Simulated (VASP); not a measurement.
The system is RbOs3.

```xyz
4
Lattice="4.2935 0.0000 0.0000 0.0000 4.2935 0.0000 0.0000 0.0000 4.2935" Properties=species:S:1:pos:R:3 pbc="T T T"
Rb    0.0000    0.0000    0.0000
Os    0.0000    2.1467    2.1467
Os    2.1467    0.0000    2.1467
Os    2.1467    2.1467    0.0000
```

```yaml
Program: VASP 6.6.1
Task: relaxation of cell and atoms
Functional: PBE
Potentials_or_basis: VASP PAW PBE potentials, release 64 (Rb_sv, Os)
Cutoff: 600 eV
k_mesh: 4 × 4 × 4
Occupations: gaussian, width 0.1 eV
Spin: no spin polarisation
```

At the start: pressure -12.4 GPa; volume 19.79 Å³/atom.

Question: How do energy, volume and symmetry change on relaxing?

Answer: Over 3 steps the energy falls by 85.7 meV/atom and the volume is 17.81 Å³/atom (-10.0 %); space group Pm-3m (No. 221, to 0.1 Å) before and after.

Step by step:
| step | energy change (eV) | largest force (eV/Å) | pressure (GPa) | volume (Å³) |
| --- | --- | --- | --- | --- |
| 1 | 0.0000 | 0.0000 | -12.35 | 79.14 |
| 2 | 0.1882 | 0.0000 | 23.57 | 62.93 |
| 3 | -0.3428 | 0.0000 | -0.31 | 71.25 |

Final structure:
```
Rb Os
1.0
     4.14568    0.00000    0.00000
     0.00000    4.14568    0.00000
     0.00000    0.00000    4.14568
Rb Os
1 3
Direct
  0.00000 0.00000 0.00000
  0.00000 0.50000 0.50000
  0.50000 0.00000 0.50000
  0.50000 0.50000 0.00000
```

Caveat: the k points lie up to 0.38 Å⁻¹ apart in the final cell, too coarse for converged energies and pressures of a metal.

Time and hardware: the PBE cell relaxation behind this (4 atoms in its input) took 40 s of wall time on one MPI rank of Intel Xeon Platinum 8488C (Sapphire Rapids). The command was `mpirun -np 1 vasp_std > vasp.out`. The host was shared with other jobs.
